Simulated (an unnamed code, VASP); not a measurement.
## ScAl3As4 in VASP and in the unnamed code

Contents of INCAR:

```
SYSTEM = ScAl3As4
ALGO = Normal
EDIFF = 1E-6
EDIFFG = -0.08
ENCUT = 600
GGA = PE
IBRION = 2
ISIF = 3
ISMEAR = 0
LASPH = .TRUE.
LCHARG = .FALSE.
LREAL = .FALSE.
LWAVE = .FALSE.
NELM = 100
NSW = 36
PREC = Accurate
SIGMA = 0.2
```

The input KPOINTS:

```
k-points
0
G
  3 3 3
  0 0 0
```

POSCAR

```
ScAl3As4
1.0
    5.0679457200      0.0000000000      0.0000000000
    0.0000000000      5.0679457200      0.0000000000
    0.0000000000      0.0000000000      5.0679457200
Sc Al As
1 3 4
Direct
    0.0000000000      0.0000000000      0.0000000000
    0.5000000000      0.5000000000      0.0000000000
    0.5000000000      0.0000000000      0.5000000000
    0.0000000000      0.5000000000      0.5000000000
    0.7557144200      0.7557144200      0.2442855800
    0.7557144200      0.2442855800      0.7557144200
    0.2442855800      0.7557144200      0.7557144200
    0.2442855800      0.2442855800      0.2442855800
```

Input for the unnamed code:

```yaml
crystal:
  lattice:
    - [5.06794572, 0.0, 0.0]
    - [0.0, 5.06794572, 0.0]
    - [0.0, 0.0, 5.06794572]
  atoms:
    - { symbol: Sc, position: [0.0, 0.0, 0.0] }
    - { symbol: Al, position: [0.5, 0.5, 0.0] }
    - { symbol: Al, position: [0.5, 0.0, 0.5] }
    - { symbol: Al, position: [0.0, 0.5, 0.5] }
    - { symbol: As, position: [0.75571442, 0.75571442, 0.24428558] }
    - { symbol: As, position: [0.75571442, 0.24428558, 0.75571442] }
    - { symbol: As, position: [0.24428558, 0.75571442, 0.75571442] }
    - { symbol: As, position: [0.24428558, 0.24428558, 0.24428558] }
basis:
  ecutwfc: 420
kpoints:
  mp_grid: { grid: [3, 3, 3] }
hamiltonian:
  xc: pbe
scf:
  occupations: { method: gaussian, width: 0.2 }
  lower_state_search: "off"
output:
  forces: true
  stress: true
  eigenvalues: true
relax:
  adjacent_minimum: "off"
  f_tol: 0.08
  max_steps: 16
  cell: { stress_tol: 0.8 }
```

Change from the starting cell: species swapped into the AlGa3N4 type (P-43m, No. 215).

Alike in both runs: task relaxation of cell and atoms; functional PBE; k mesh 3 × 3 × 3; occupations gaussian, width 0.2 eV; no spin polarisation.

|  | VASP | unnamed code |
| --- | --- | --- |
| version | VASP 6.6.1 | unnamed code |
| potentials or method | VASP PAW PBE potentials, release 64 (Sc_sv, Al, As), cutoff 600 eV | scalar-relativistic, plane waves, PAW |
| valence electrons in the cell | 40 | 80 |

VASP gave:

| Property | Result |
| --- | --- |
| gap on the k mesh at the Fermi level, each at its own relaxed structure (eV) | 1.66 |
| relaxed volume (Å³/atom) | 25.12 |
| relaxed cell length with the largest relative difference (Å) | 5.857 |

Task: Estimate the unnamed code's values.

Result: gap on the k mesh at the Fermi level, each at its own relaxed structure (eV): 1.67; relaxed volume (Å³/atom): 24.77; relaxed cell length with the largest relative difference (Å): 5.830.

VASP's potentials hold 40 valence electrons a cell and the unnamed code's 80, so a difference there can come from the potentials and not from the codes.

Noted on VASP's run: the volume moved by over 15 %.

Cost of the runs:

- unnamed code: 52 s of wall time on 1 thread of an Arm Neoverse N1, started by `dft run input.yaml --threads 1 --pin off --max-ram 2560MiB --backend cpu --events-out ev --progress --plain --runs-dir out`.

Each run was timed once on a shared host, so it is rough. The unnamed code's time covers its whole relaxation, of 8 steps. The unnamed code was a development build. These times show the scale of the cost.
